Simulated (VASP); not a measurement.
# Ga2SeS2 (I4/mmm) in VASP: a series of runs, part 2 of 2

VASP 6.6.1. The steps go on from the part before.

## (4) Single point, PBE

INCAR

```
ALGO     = Normal         # electronic algorithm
EDIFF    = 1E-6           # SCF threshold, eV
ENCUT    = 520            # plane-wave cutoff, eV
GGA      = PE             # functional
ISIF     = 2              # what is computed and relaxed
ISMEAR   = 0              # smearing method
LASPH    = T              # aspherical terms in the spheres
LCHARG   = F              # write CHGCAR
LREAL    = F              # projectors in reciprocal space
LWAVE    = F              # write WAVECAR
NBANDS   = 30             # bands
NELM     = 100            # most SCF steps
PREC     = Accurate       # precision mode
SIGMA    = 0.1            # smearing width, eV
```

KPOINTS

```
k-points
0
Gamma
  14 14 14
```

POSCAR

```
Ga2SeS2
1.0
   -1.8566236232      1.8566236232      7.6841779568
    1.8566236232     -1.8566236232      7.6841779568
    1.8566236232      1.8566236232     -7.6841779568
Ga Se S
2 1 2
Direct
    0.1566191137      0.1566191137      0.0000000000
    0.8433808863      0.8433808863      0.0000000000
    0.5000000000      0.5000000000      0.0000000000
    0.6633530987      0.6633530987      0.0000000000
    0.3366469013      0.3366469013      0.0000000000
```

Potentials or basis: VASP PAW PBE potentials, release 64 (Ga_d, Se, S).

On the command line:

```bash
$ cat potpaw_PBE.64/Ga_d/POTCAR potpaw_PBE.64/Se/POTCAR potpaw_PBE.64/S/POTCAR > POTCAR
$ mpirun -np 1 vasp_std > vasp.out
```

OUTCAR:

```text
EDIFF = 1E-6
   ENCUT = 520
   GGA = PE
   ISIF = 2
   ISMEAR = 0
   LASPH = T
   LREAL = F
   NELM = 100
   PREC = Accurate

 ion  position               nearest neighbor table
   1  0.157  0.157  0.000-   4 2.63   4 2.63   4 2.63   4 2.63   5 2.77
   2  0.843  0.843  0.000-   5 2.63   5 2.63   5 2.63   5 2.63   4 2.77
   3  0.500  0.500  0.000-   4 2.51   5 2.51
   4  0.663  0.663  0.000-   3 2.51   1 2.63   1 2.63   1 2.63   1 2.63   2 2.77
   5  0.337  0.337  0.000-   3 2.51   2 2.63   2 2.63   2 2.63   2 2.63   1 2.77

  LATTYP: Found a body centered tetragonal cell.
 ALAT       =     3.7132472464
 C/A-ratio  =     4.1387914388

  Lattice vectors:

 A1 = (  -1.8566236232,   1.8566236232,   7.6841779568)
 A2 = (   1.8566236232,  -1.8566236232,   7.6841779568)
 A3 = (   1.8566236232,   1.8566236232,  -7.6841779568)

Analysis of symmetry for initial positions (statically):
=====================================================================
 Subroutine PRICEL returns:
 Original cell was already a primitive cell.

 Routine SETGRP: Setting up the symmetry group for a
 body centered tetragonal supercell.

 Subroutine GETGRP returns: Found 16 space group operations
 (whereof 16 operations were pure point group operations)
 out of a pool of 16 trial point group operations.

The static configuration has the point symmetry D_4h.

Analysis of symmetry for dynamics (positions and initial velocities):
=====================================================================
 Subroutine PRICEL returns:
 Original cell was already a primitive cell.

 Routine SETGRP: Setting up the symmetry group for a
 body centered tetragonal supercell.

 Subroutine GETGRP returns: Found 16 space group operations
 (whereof 16 operations were pure point group operations)
 out of a pool of 16 trial point group operations.

The dynamic configuration has the point symmetry D_4h.

 Subroutine INISYM returns: Found 16 space group operations
 (whereof 16 operations are pure point group operations),
 and found     1 'primitive' translations

----------------------------------------------------------------------------------------

                                     Primitive cell

  volume of cell :     105.9510

  direct lattice vectors                    reciprocal lattice vectors
    -1.856623623  1.856623623  7.684177957     0.000000000  0.269306064  0.065068769
     1.856623623 -1.856623623  7.684177957     0.269306064  0.000000000  0.065068769
     1.856623623  1.856623623 -7.684177957     0.269306064  0.269306064  0.000000000

  length of vectors
     8.120387517  8.120387517  8.120387517     0.277055411  0.277055411  0.380856288

  position of ions in fractional coordinates (direct lattice)
     0.156619114  0.156619114  0.000000000
     0.843380886  0.843380886  0.000000000
     0.500000000  0.500000000  0.000000000
     0.663353099  0.663353099  0.000000000
     0.336646901  0.336646901  0.000000000

  ion indices of the primitive-cell ions
   primitive index   ion index
                 1           1
                 2           2
                 3           3
                 4           4
                 5           5

----------------------------------------------------------------------------------------

 KPOINTS: k-points

Automatic generation of k-mesh.
 Grid dimensions read from file:
 generate k-points for:   14   14   14

 Generating k-lattice:

  Cartesian coordinates                     Fractional coordinates (reciprocal lattice)
     0.000000000  0.019236147  0.004647769     0.071428571  0.000000000 -0.000000000
     0.019236147  0.000000000  0.004647769     0.000000000  0.071428571 -0.000000000
     0.019236147  0.019236147  0.000000000     0.000000000  0.000000000  0.071428571

  Length of vectors
     0.019789672  0.019789672  0.027204021

  Shift w.r.t. Gamma in fractional coordinates (k-lattice)
     0.000000000  0.000000000  0.000000000

 Subroutine IBZKPT returns following result:
 ===========================================

 Found    244 irreducible k-points:

 Following reciprocal coordinates:
            Coordinates               Weight
  0.000000  0.000000  0.000000      1.000000
  0.071429  0.000000  0.000000      8.000000
  0.142857 -0.000000  0.000000      8.000000
  0.214286 -0.000000  0.000000      8.000000
  0.285714  0.000000  0.000000      8.000000
  0.357143 -0.000000  0.000000      8.000000
[... 16 lines left out ...]
  0.214286  0.142857  0.000000     16.000000
  0.285714  0.142857  0.000000     16.000000
 [... further k-points ...]
   k-points           NKPTS =    244   k-points in BZ     NKDIM =    244   number of bands    NBANDS=     30
   number of dos      NEDOS =    301   number of ions     NIONS =      5
   total plane-waves  NPLWV = 216000
   dimension x,y,z NGX =    60 NGY =   60 NGZ =   60
   dimension x,y,z NGXF=   120 NGYF=  120 NGZF=  120
   ions per type =               2   1   2
   NGX,Y,Z   is equivalent  to a cutoff of  12.28, 12.28, 12.28 a.u.
   NGXF,Y,Z  is equivalent  to a cutoff of  24.57, 24.57, 24.57 a.u.
 SYSTEM =  unknown system
   PREC   = accura    normal or accurate (medium, high low for compatibility)
   ISTART =      0    job   : 0-new  1-cont  2-samecut
   ICHARG =      2    charge: 1-file 2-atom 10-const
   ISPIN  =      1    spin polarized calculation?
   LNONCOLLINEAR =      F non collinear calculations
   LSORBIT =      F    spin-orbit coupling
   LASPH  =      T    aspherical Exc in radial PAW
   ENCUT  =  520.0 eV  38.22 Ry    6.18 a.u.  15.10 15.10 15.10*2*pi/ulx,y,z
   NELM   =    100;   NELMIN=  2; NELMDL= -5     # of ELM steps
   EDIFF  = 0.1E-05   stopping-criterion for ELM
   LREAL  =      F    real-space projection
   EDIFFG = 0.1E-04   stopping-criterion for IOM
   NSW    =      0    number of steps for IOM
   IBRION =     -1    ionic relax: 0-MD 1-quasi-New 2-CG
   NFREE  =      0    steps in history (QN), initial steepest desc. (CG)
   ISIF   =      2    stress and relaxation
   ISYM   =      2    0-nonsym 1-usesym 2-fastsym
   POTIM  = 0.5000    time-step for ionic-motion
   TEBEG  =    0.0;   TEEND  =   0.0 temperature during run
   PSTRESS=    0.0 pullay stress
   NELECT =      44.0000    total number of electrons
   NUPDOWN=      -1.0000    fix difference up-down
   EMIN   =  10.00;   EMAX   =-10.00  energy-range for DOS
   EFERMI =   0.00;   METHOD = LEGACY
   ISMEAR =     0;   SIGMA  =   0.10  broadening in eV -4-tet -1-fermi 0-gaus
   EFERMI_NEDOS =   21; number of points for ismear=-14 and -15
   IALGO  =     38    algorithm
   IMIX   =      4    mixing-type and parameters
     AMIX     =   0.40;   BMIX     =  1.00
     AMIX_MAG =   1.60;   BMIX_MAG =  1.00
  volume/ion in A,a.u.               =      21.19       143.00
  Fermi-wavevector in a.u.,A,eV,Ry     =   1.221398  2.308108 20.297362  1.491814
  Thomas-Fermi vector in A             =   2.356582
   LORBIT       =      0    0 simple, 1 ext, 2 COOP (PROOUT), +10 PAW based schemes
   GGA     = PE    functional components
   LHFCALC =     F    Hartree Fock is set to
   AEXX    =    0.0000 exact exchange contribution
   IVDW    =     0    specifies the selected vdW correction
   LEPSILON=     F    determine dielectric tensor
   LRPA    =     F    only Hartree local field effects (RPA)
 non-spin polarized calculation
 Gauss-broadening in eV      SIGMA  =   0.10
  energy-cutoff  :      520.00
  volume of cell :      105.95
 maximum number of plane-waves:      2876
   NGX = 31   NGY = 31   NGZ = 31

 number of electron      43.9999995 magnetization

 Free energy of the ion-electron system (eV)
  ---------------------------------------------------
  ext. energy  EPLUGINS =         0.00000000
  ---------------------------------------------------
  free energy    TOTEN  =       -17.68847435 eV

  energy without entropy =      -17.67292793  energy(sigma->0) =      -17.68070114

 E-fermi :   4.5633     XC(G=0):  -9.9201

 val. band max:        4.5616718598   @ k =  -0.2143  -0.2857   0.2143
 cond. band min:       4.5676626976   @ k =  -0.2143  -0.2143   0.2143
 fundamental gap:      0.0059908378
 Fermi energy:         4.5633432374

 k-point     1 :       0.0000    0.0000    0.0000
  band No.  band energies     occupation
      1     -10.6070      2.00000
      2     -10.5882      2.00000
      3     -10.2933      2.00000
      4     -10.2933      2.00000
      5     -10.2899      2.00000
      6     -10.2821      2.00000
[... 781 lines left out ...]
     29      10.3311      0.00000
     30      10.4978      0.00000

 [... further k-points ...]
[... 5 lines left out ...]
  --------------------------------------------------------------------------------------
  -------------------------------------------------------------------------------------
  Total        0.0432343      0.0432343     -0.0114017      0.0000000     -0.0000000     -0.0000000
  in kB        0.6537836      0.6537836     -0.1724151      0.0000000     -0.0000000     -0.0000000
  external PRESSURE =       0.3783840 kB  Pullay stress =       0.0000000 kB

 VOLUME and BASIS-vectors are now :
 -----------------------------------------------------------------------------
  energy-cutoff  :      520.00
  volume of cell :      105.95
      direct lattice vectors                 reciprocal lattice vectors
    -1.856623623  1.856623623  7.684177957     0.000000000  0.269306064  0.065068769
     1.856623623 -1.856623623  7.684177957     0.269306064  0.000000000  0.065068769
     1.856623623  1.856623623 -7.684177957     0.269306064  0.269306064  0.000000000

 POSITION                                       TOTAL-FORCE (eV/Angst)
 -----------------------------------------------------------------------------------
      0.00000      0.00000      2.40698        -0.000000     -0.000000     -0.006064
      0.00000      0.00000     12.96138        -0.000000     -0.000000      0.006064
      0.00000      0.00000      7.68418        -0.000000     -0.000000     -0.000000
      0.00000      0.00000     10.19465         0.000000      0.000000     -0.004630
      0.00000      0.00000      5.17371         0.000000      0.000000      0.004630
 -----------------------------------------------------------------------------------
    total drift:                                0.000000      0.000000     -0.000000

  FREE ENERGIE OF THE ION-ELECTRON SYSTEM (eV)
  ---------------------------------------------------
  free  energy   TOTEN  =       -17.6884743500 eV

  energy  without entropy=      -17.6729279316  energy(sigma->0) =      -17.68070114
```

Wall time 64 min (1 thread of Intel Xeon 8259CL, shared host); peak memory 0.99 GiB.

What came out:

```yaml
Free_energy: -17.6885 eV
Pressure: 0.0 GPa
Largest_force: 0.006 eV/Å
Band_gap_on_the_k_mesh: zero (bands 22 and 23 overlap by 2.91 eV)
```

Forces in eV/Å, atoms in the order of the input:
```
Ga   0.000  0.000 -0.006
Ga   0.000  0.000  0.006
Se   0.000  0.000  0.000
S    0.000  0.000 -0.005
S    0.000  0.000  0.005
```

Stress tensor (GPa, compression positive):
```
 0.07  0.00  0.00
 0.00  0.07  0.00
 0.00  0.00 -0.02
```

Levels at points of the mesh, in eV from the Fermi level:
```
           k point  band 18  band 19  band 20  band 21  band 22  band 23  band 24  band 25  band 26  band 27
(0.00, 0.00, 0.00)    -3.28    -3.07    -3.07    -2.56     0.08     0.08     2.06     3.79     4.19     5.02
(0.50, 0.00, 0.00)    -2.60    -2.43    -2.19     0.32     1.10     1.28     1.84     2.47     2.62     3.04
(0.50, 0.50, 0.00)    -4.87    -4.77    -3.52    -2.15    -1.83    -1.78     1.78     3.05     4.15     5.36
(0.50, 0.50, 0.50)    -2.81    -2.81    -2.62    -1.06    -0.12    -0.12     1.04     2.57     3.99     5.62
```

## (5) The runs side by side

| cell | k mesh | gap on the mesh (eV) | pressure (GPa) | largest force (eV/Å) |
| --- | --- | --- | --- | --- |
| a = 8.066 Å, angles 153.3, 153.3, 38.1°, 5 atoms, atomic positions A | 6 × 6 × 6 | none | 0.2 | 0.04 |
| a = 7.346 Å, angles 146.3, 146.3, 48.4°, 5 atoms, atomic positions B | 6 × 6 × 6 | none | 18.7 | 12.38 |
| a = 8.120 Å, angles 153.6, 153.6, 37.7°, 5 atoms, atomic positions C | 14 × 14 × 14 | none | 0.0 | 0.01 |

Alike in all rows: task single point; level PBE; potentials or basis VASP PAW PBE potentials, release 64 (Ga_d, Se, S); no spin polarisation; cutoff (eV) 520; smearing gaussian 0.1 eV.

Caveats: the stress differs along the axes, from -1 to 59 GPa (at least some runs); forces of over 1 eV/Å act on the atoms, so gaps and moduli don't describe the material at rest (at least some runs).

Total energies depend on the potentials used, so only differences within one code and one set of settings carry meaning.

The gap in the log of VASP goes by the Fermi energy; the results here count the filled bands.